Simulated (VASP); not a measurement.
# La2SbAs3 (P-6m2) in VASP: further runs

The runs below take La2SbAs3 through relaxation of cell and atoms, single point, with PBE.

Program: VASP 6.6.1. These are calculated values, not measurements. Logs are shortened: lines on timing, memory, paths and dates and some standing lists are left out, and cuts for length are marked.

## 1. The cell of the first run

The structure is hexagonal, space group P-6m2 (No. 187). The conventional cell has a = 4.530 Å, b = 4.530 Å, c = 9.072 Å, α = 90.00°, β = 90.00°, γ = 120.00°. Within 4.8 Å of La (site symmetry 3m) lie 9 As at 3.39 to 3.54 Å and 3 Sb at 3.39 Å and 8 La at 4.31 to 4.76 Å. Sb (site symmetry -6m2) has 3 As at 2.62 Å and 6 La at 3.39 Å within 3.4 Å. Within 3.4 Å of As (site symmetry -6m2) lie 3 As at 2.62 Å. Within 3.4 Å of As (site symmetry -6m2) lie 3 Sb at 2.62 Å and 6 La at 3.39 Å. Within 3.4 Å of As (site symmetry -6m2) lie 3 As at 2.62 Å.

The cell was generated, and may not be a known phase.

## 2. Relaxation of cell and atoms, PBE

INCAR

```
SYSTEM = La2SbAs3
PREC = Accurate
ENCUT = 600
EDIFF = 1E-7
ISMEAR = 0
SIGMA = 0.1
LREAL = .FALSE.
LASPH = .TRUE.
NELM = 100
ALGO = Normal
ISIF = 3
LWAVE = .FALSE.
LCHARG = .FALSE.
GGA = PE
IBRION = 2
NSW = 90
EDIFFG = -0.04
```

KPOINTS

```
regular mesh
0
G
  6 6 2
  0 0 0
```

POSCAR

```
La2SbAs3
1.0
    4.5297629200      0.0000000000      0.0000000000
   -2.2648814600      3.9228897600      0.0000000000
    0.0000000000      0.0000000000      9.0724491400
La Sb As
2 1 3
Direct
    0.6666666700      0.3333333300      0.2376510100
    0.6666666700      0.3333333300      0.7623489900
    0.0000000000      0.0000000000      0.0000000000
    0.0000000000      0.0000000000      0.5000000000
    0.3333333300      0.6666666700      0.0000000000
    0.3333333300      0.6666666700      0.5000000000
```

Potentials or basis: VASP PAW PBE potentials, release 64 (La, Sb, As).

Run with:

```
$ cat potpaw_PBE.64/La/POTCAR potpaw_PBE.64/Sb/POTCAR potpaw_PBE.64/As/POTCAR > POTCAR
$ mpirun -np 1 vasp_std > vasp.out
```

OUTCAR:

```text
SYSTEM = La2SbAs3
   PREC = Accurate
   ENCUT = 600
   EDIFF = 1E-7
   ISMEAR = 0
   LREAL = .FALSE.
   LASPH = .TRUE.
   NELM = 100
   ISIF = 3
   GGA = PE
   IBRION = 2
   NSW = 90
   EDIFFG = -0.04

 ion  position               nearest neighbor table
   1  0.667  0.333  0.238-   3 3.39   3 3.39   3 3.39
   2  0.667  0.333  0.762-   3 3.39   3 3.39   3 3.39
   3  0.000  0.000  0.000-   5 2.62   5 2.62   5 2.62   1 3.39   2 3.39   2 3.39   1 3.39   2 3.39
                             1 3.39
   4  0.000  0.000  0.500-   6 2.62   6 2.62   6 2.62
   5  0.333  0.667  0.000-   3 2.62   3 2.62   3 2.62
   6  0.333  0.667  0.500-   4 2.62   4 2.62   4 2.62

  LATTYP: Found a hexagonal cell.
 ALAT       =     4.5297629200
 C/A-ratio  =     2.0028529749

  Lattice vectors:

 A1 = (   4.5297629200,   0.0000000000,   0.0000000000)
 A2 = (  -2.2648814600,   3.9228897600,   0.0000000000)
 A3 = (   0.0000000000,   0.0000000000,   9.0724491400)

Analysis of symmetry for initial positions (statically):
=====================================================================
 Subroutine PRICEL returns:
 Original cell was already a primitive cell.

 Routine SETGRP: Setting up the symmetry group for a
 hexagonal supercell.

 Subroutine GETGRP returns: Found 12 space group operations
 (whereof 12 operations were pure point group operations)
 out of a pool of 24 trial point group operations.

The static configuration has the point symmetry D_3h.

Analysis of symmetry for dynamics (positions and initial velocities):
=====================================================================
 Subroutine PRICEL returns:
 Original cell was already a primitive cell.

 Routine SETGRP: Setting up the symmetry group for a
 hexagonal supercell.

 Subroutine GETGRP returns: Found 12 space group operations
 (whereof 12 operations were pure point group operations)
 out of a pool of 24 trial point group operations.

The dynamic configuration has the point symmetry D_3h.

 Subroutine INISYM returns: Found 12 space group operations
 (whereof 12 operations are pure point group operations),
 and found     1 'primitive' translations

----------------------------------------------------------------------------------------

                                     Primitive cell

  volume of cell :     161.2152

  direct lattice vectors                    reciprocal lattice vectors
     4.529762920  0.000000000  0.000000000     0.220762106  0.127457061  0.000000000
    -2.264881460  3.922889760  0.000000000     0.000000000  0.254914122  0.000000000
     0.000000000  0.000000000  9.072449140     0.000000000  0.000000000  0.110223820

  length of vectors
     4.529762920  4.529762918  9.072449140     0.254914122  0.254914122  0.110223820

  position of ions in fractional coordinates (direct lattice)
     0.666666670  0.333333330  0.237651010
     0.666666670  0.333333330  0.762348990
     0.000000000  0.000000000  0.000000000
     0.000000000  0.000000000  0.500000000
     0.333333330  0.666666670  0.000000000
     0.333333330  0.666666670  0.500000000

  ion indices of the primitive-cell ions
   primitive index   ion index
                 1           1
                 2           2
                 3           3
                 4           4
                 5           5
                 6           6

----------------------------------------------------------------------------------------

 KPOINTS: regular mesh

Automatic generation of k-mesh.
 Grid dimensions read from file:
 generate k-points for:    6    6    2

 Generating k-lattice:

  Cartesian coordinates                     Fractional coordinates (reciprocal lattice)
     0.036793684  0.021242844  0.000000000     0.166666667  0.000000000  0.000000000
     0.000000000  0.042485687  0.000000000     0.000000000  0.166666667  0.000000000
     0.000000000  0.000000000  0.055111910     0.000000000  0.000000000  0.500000000

  Length of vectors
     0.042485687  0.042485687  0.055111910

  Shift w.r.t. Gamma in fractional coordinates (k-lattice)
     0.000000000  0.000000000  0.000000000

 Subroutine IBZKPT returns following result:
 ===========================================

 Found     14 irreducible k-points:

 Following reciprocal coordinates:
            Coordinates               Weight
  0.000000  0.000000  0.000000      1.000000
  0.166667  0.000000  0.000000      6.000000
  0.333333  0.000000  0.000000      6.000000
  0.500000  0.000000  0.000000      3.000000
  0.166667  0.166667  0.000000      6.000000
  0.333333  0.166667  0.000000     12.000000
  0.333333  0.333333  0.000000      2.000000
  0.000000  0.000000  0.500000      1.000000
  0.166667  0.000000  0.500000      6.000000
  0.333333  0.000000  0.500000      6.000000
  0.500000  0.000000  0.500000      3.000000
  0.166667  0.166667  0.500000      6.000000
  0.333333  0.166667  0.500000     12.000000
  0.333333  0.333333  0.500000      2.000000
   k-points           NKPTS =     14   k-points in BZ     NKDIM =     14   number of bands    NBANDS=     25
   number of dos      NEDOS =    301   number of ions     NIONS =      6
   total plane-waves  NPLWV =  93312
   dimension x,y,z NGX =    36 NGY =   36 NGZ =   72
   dimension x,y,z NGXF=    72 NGYF=   72 NGZF=  144
   ions per type =               2   1   3
   NGX,Y,Z   is equivalent  to a cutoff of  13.21, 13.21, 13.19 a.u.
   NGXF,Y,Z  is equivalent  to a cutoff of  26.42, 26.42, 26.39 a.u.
 SYSTEM =  La2SbAs3
   PREC   = accura    normal or accurate (medium, high low for compatibility)
   ISTART =      0    job   : 0-new  1-cont  2-samecut
   ICHARG =      2    charge: 1-file 2-atom 10-const
   ISPIN  =      1    spin polarized calculation?
   LNONCOLLINEAR =      F non collinear calculations
   LSORBIT =      F    spin-orbit coupling
   LASPH  =      T    aspherical Exc in radial PAW
   ENCUT  =  600.0 eV  44.10 Ry    6.64 a.u.   9.05  9.05 18.12*2*pi/ulx,y,z
   NELM   =    100;   NELMIN=  2; NELMDL= -5     # of ELM steps
   EDIFF  = 0.1E-06   stopping-criterion for ELM
   LREAL  =      F    real-space projection
   EDIFFG = -.4E-01   stopping-criterion for IOM
   NSW    =     90    number of steps for IOM
   IBRION =      2    ionic relax: 0-MD 1-quasi-New 2-CG
   NFREE  =      1    steps in history (QN), initial steepest desc. (CG)
   ISIF   =      3    stress and relaxation
   ISYM   =      2    0-nonsym 1-usesym 2-fastsym
   POTIM  = 0.5000    time-step for ionic-motion
   TEBEG  =    0.0;   TEEND  =   0.0 temperature during run
   PSTRESS=    0.0 pullay stress
   NELECT =      42.0000    total number of electrons
   NUPDOWN=      -1.0000    fix difference up-down
   EMIN   =  10.00;   EMAX   =-10.00  energy-range for DOS
   EFERMI =   0.00;   METHOD = LEGACY
   ISMEAR =     0;   SIGMA  =   0.10  broadening in eV -4-tet -1-fermi 0-gaus
   EFERMI_NEDOS =   21; number of points for ismear=-14 and -15
   IALGO  =     38    algorithm
   IMIX   =      4    mixing-type and parameters
     AMIX     =   0.40;   BMIX     =  1.00
     AMIX_MAG =   1.60;   BMIX_MAG =  1.00
  volume/ion in A,a.u.               =      26.87       181.32
  Fermi-wavevector in a.u.,A,eV,Ry     =   1.045577  1.975853 14.874305  1.093231
  Thomas-Fermi vector in A             =   2.180378
   LORBIT       =      0    0 simple, 1 ext, 2 COOP (PROOUT), +10 PAW based schemes
   GGA     = PE    functional components
   LHFCALC =     F    Hartree Fock is set to
   AEXX    =    0.0000 exact exchange contribution
   IVDW    =     0    specifies the selected vdW correction
   LEPSILON=     F    determine dielectric tensor
   LRPA    =     F    only Hartree local field effects (RPA)
 conjugate gradient relaxation of ions
 non-spin polarized calculation
 Gauss-broadening in eV      SIGMA  =   0.10
  energy-cutoff  :      600.00
  volume of cell :      161.22
 maximum number of plane-waves:      5418
   NGX = 19   NGY = 19   NGZ = 37

--------------------------------------- Ionic step        1  -------------------------------------------

 number of electron      42.0000002 magnetization

 Free energy of the ion-electron system (eV)
  ---------------------------------------------------
  ext. energy  EPLUGINS =         0.00000000
  ---------------------------------------------------
  free energy    TOTEN  =       -31.82800994 eV

  energy without entropy =      -31.80756358  energy(sigma->0) =      -31.81778676

------------------------ aborting loop because EDIFF is reached ----------------------------------------

  FORCE on cell =-STRESS in cart. coord.  units (eV):
  Direction    XX          YY          ZZ          XY          YZ          ZX
  --------------------------------------------------------------------------------------
  -------------------------------------------------------------------------------------
  Total        5.1845873      5.1845873     -7.3421148      0.0000000      0.0000000      0.0000000
  in kB       51.5250777     51.5250777    -72.9668565      0.0000000      0.0000000      0.0000000
  external PRESSURE =      10.0277663 kB  Pullay stress =       0.0000000 kB
[... 101 lines left out ...]
  FREE ENERGIE OF THE ION-ELECTRON SYSTEM (eV)
  ---------------------------------------------------
  free  energy   TOTEN  =       -32.4760681632 eV

  energy  without entropy=      -32.4719022872  energy(sigma->0) =      -32.47398523

 E-fermi :   7.0827     XC(G=0):  -9.8105

 val. band max:        6.9677883491   @ k =   0.3333   0.1667   0.0000
 cond. band min:       7.1156015714   @ k =   0.0000   0.0000   0.0000
 fundamental gap:      0.1478132223
 Fermi energy:         7.0826798944

 k-point     1 :       0.0000    0.0000    0.0000
  band No.  band energies     occupation
      1     -26.1617      2.00000
      2     -26.1407      2.00000
      3     -10.1748      2.00000
      4      -9.8194      2.00000
      5      -9.8194      2.00000
      6      -9.7751      2.00000
[... 381 lines left out ...]
     24       8.2781      0.00000
     25       8.5269      0.00000

[... ionic steps 4 to 8 ...]

--------------------------------------- Ionic step        9  -------------------------------------------

 number of electron      42.0000001 magnetization

------------------------ aborting loop because EDIFF is reached ----------------------------------------

  FORCE on cell =-STRESS in cart. coord.  units (eV):
  Direction    XX          YY          ZZ          XY          YZ          ZX
  --------------------------------------------------------------------------------------
  -------------------------------------------------------------------------------------
  Total        0.6077234      0.6077234      0.3623410      0.0000000      0.0000000     -0.0000000
  in kB        6.2557510      6.2557510      3.7298466      0.0000000      0.0000000     -0.0000000
  external PRESSURE =       5.4137829 kB  Pullay stress =       0.0000000 kB
[... 65 lines left out ...]
  energy  without entropy=      -32.6597983338  energy(sigma->0) =      -32.66338598

--------------------------------------- Ionic step       11  -------------------------------------------

 number of electron      42.0000001 magnetization

 Free energy of the ion-electron system (eV)
  ---------------------------------------------------
  ext. energy  EPLUGINS =         0.00000000
  ---------------------------------------------------
  free energy    TOTEN  =       -32.66926480 eV

  energy without entropy =      -32.66243635  energy(sigma->0) =      -32.66585057

 E-fermi :   7.6503     XC(G=0): -10.0496

 val. band max:        7.6210170855   @ k =   0.3333   0.3333   0.5000
 cond. band min:       7.6637492454   @ k =   0.0000   0.0000   0.0000
 fundamental gap:      0.0427321598
 Fermi energy:         7.6502904848

 k-point     1 :       0.0000    0.0000    0.0000
  band No.  band energies     occupation
      1     -25.4570      2.00000
      2     -25.4262      2.00000
      3      -9.6159      2.00000
      4      -9.1385      2.00000
      5      -9.1385      2.00000
      6      -9.0781      2.00000
[... 414 lines left out ...]
  FREE ENERGIE OF THE ION-ELECTRON SYSTEM (eV)
  ---------------------------------------------------
  free  energy   TOTEN  =       -32.6692647989 eV

  energy  without entropy=      -32.6624363456  energy(sigma->0) =      -32.66585057

 reached required accuracy - stopping structural energy minimisation
```

Wall time 13 min (1 thread of Intel Xeon Platinum 8488C (Sapphire Rapids), shared host); peak memory 0.38 GiB.

Results:

```yaml
Free_energy: -32.6693 eV
Relaxed_volume: 26.15 Å³/atom
Relaxed_cell: a = 4.725 Å, b = 4.725 Å, c = 8.115 Å, α = 90.00°, β = 90.00°, γ = 120.00°
Space_group_after_relaxing_to_0.1_Å: P-6m2 (No. 187)
Energy_gained_by_relaxing: 140.2 meV/atom
Ionic_steps: 11
Pressure_after_relaxing: 0.0 GPa
Largest_force_after_relaxing: 0.008 eV/Å
Band_gap_on_the_k_mesh: zero (bands 21 and 22 overlap by 2.19 eV)
```

Forces in eV/Å, atoms in the order of the input:
```
La   0.000  0.000  0.008
La   0.000  0.000 -0.008
Sb   0.000  0.000  0.000
As   0.000  0.000  0.000
As   0.000  0.000  0.000
As   0.000  0.000  0.000
```

The path:
```tsv
step	energy change (eV)	largest force (eV/Å)	pressure (GPa)	volume (Å³)
1	0.0000	0.8408	1.00	161.22
2	-0.5854	0.7922	-1.94	164.61
3	-0.6481	0.6875	-3.34	166.16
4	-0.6577	0.7275	-2.85	165.63
5	-0.7833	0.5433	0.98	154.26
6	-0.7873	0.5844	0.36	155.81
7	-0.8251	0.3052	0.41	155.74
8	-0.8390	0.0427	0.54	155.65
9	-0.8390	0.0214	0.54	155.65
10	-0.8390	0.0054	-0.54	158.18
11	-0.8413	0.0084	0.00	156.89
```

Final structure:
```yaml
crystal:
  lattice:
    - [4.72487, 0.00000, 0.00000]
    - [-2.36244, 4.09186, 0.00000]
    - [0.00000, 0.00000, 8.11510]
  atoms:
    - { symbol: La, position: [0.66667, 0.33333, 0.25872] }
    - { symbol: La, position: [0.66667, 0.33333, 0.74128] }
    - { symbol: Sb, position: [0.00000, 0.00000, 0.00000] }
    - { symbol: As, position: [0.00000, 0.00000, 0.50000] }
    - { symbol: As, position: [0.33333, 0.66667, 0.00000] }
    - { symbol: As, position: [0.33333, 0.66667, 0.50000] }
```

Caveat: spin-orbit coupling is left out, which moves the levels of the heavy elements.

## 3. Single point, PBE

This run uses another cell than the first one, of 26.26 Å³/atom.

INCAR

```
PREC = Accurate ; ENCUT = 520
EDIFF = 1E-6 ; ISMEAR = 0
SIGMA = 0.1 ; LREAL = False
LASPH = True ; NELM = 80
ALGO = Normal ; ISIF = 2
LWAVE = False ; LCHARG = False
GGA = PE ; NBANDS = 30
```

KPOINTS

```
Automatic mesh
0
Gamma
  12 12 6
```

POSCAR

```
La2SbAs3
1.0
    4.7089912517      0.0000000000      0.0000000000
   -2.3544956258      4.0781060502      0.0000000000
    0.0000000000      0.0000000000      8.2058724150
La Sb As
2 1 3
Direct
    0.6666666667      0.3333333333      0.2643181581
    0.6666666667      0.3333333333      0.7356818419
    0.0000000000      0.0000000000      0.0000000000
    0.0000000000      0.0000000000      0.5000000000
    0.3333333333      0.6666666667      0.0000000000
    0.3333333333      0.6666666667      0.5000000000
```

Potentials or basis: VASP PAW PBE potentials, release 64 (La, Sb, As).

Run with:

```
$ cat potpaw_PBE.64/La/POTCAR potpaw_PBE.64/Sb/POTCAR potpaw_PBE.64/As/POTCAR > POTCAR
$ mpirun -np 1 vasp_std > vasp.out
```

Run time: 6.9 min. Hardware: 1 thread of Intel Xeon Platinum 8488C (Sapphire Rapids), shared host; peak memory 0.54 GiB.

Results (log left out):

| Property | Result |
| --- | --- |
| Free energy | -32.6504 eV |
| Pressure | 0.0 GPa |
| Largest force | 0.007 eV/Å |
| Band gap on the k mesh | zero (bands 21 and 22 overlap by 2.12 eV) |

Forces on the atoms (eV/Å):
```
La   0.000  0.000 -0.007
La   0.000  0.000  0.007
Sb   0.000  0.000  0.000
As   0.000  0.000  0.000
As   0.000  0.000  0.000
As   0.000  0.000  0.000
```

Levels at points of the mesh, in eV from the Fermi level:
| k point | band 19 | band 20 | band 21 | band 22 | band 23 | band 24 |
| --- | --- | --- | --- | --- | --- | --- |
| (0.00, 0.00, 0.00) | -1.67 | -1.67 | -0.79 | -0.37 | 0.04 | 0.04 |
| (0.50, 0.00, 0.00) | -1.88 | -0.25 | 1.08 | 1.16 | 1.21 | 1.50 |
| (0.00, 0.00, 0.50) | -1.13 | -1.13 | -0.89 | -0.89 | 0.37 | 0.48 |
| (0.50, 0.00, 0.50) | -2.13 | -2.10 | 1.23 | 1.39 | 1.42 | 1.46 |

Caveat: spin-orbit coupling is left out, which moves the levels of the heavy elements.

The gap in the log of VASP goes by the Fermi energy; the results here count the filled bands.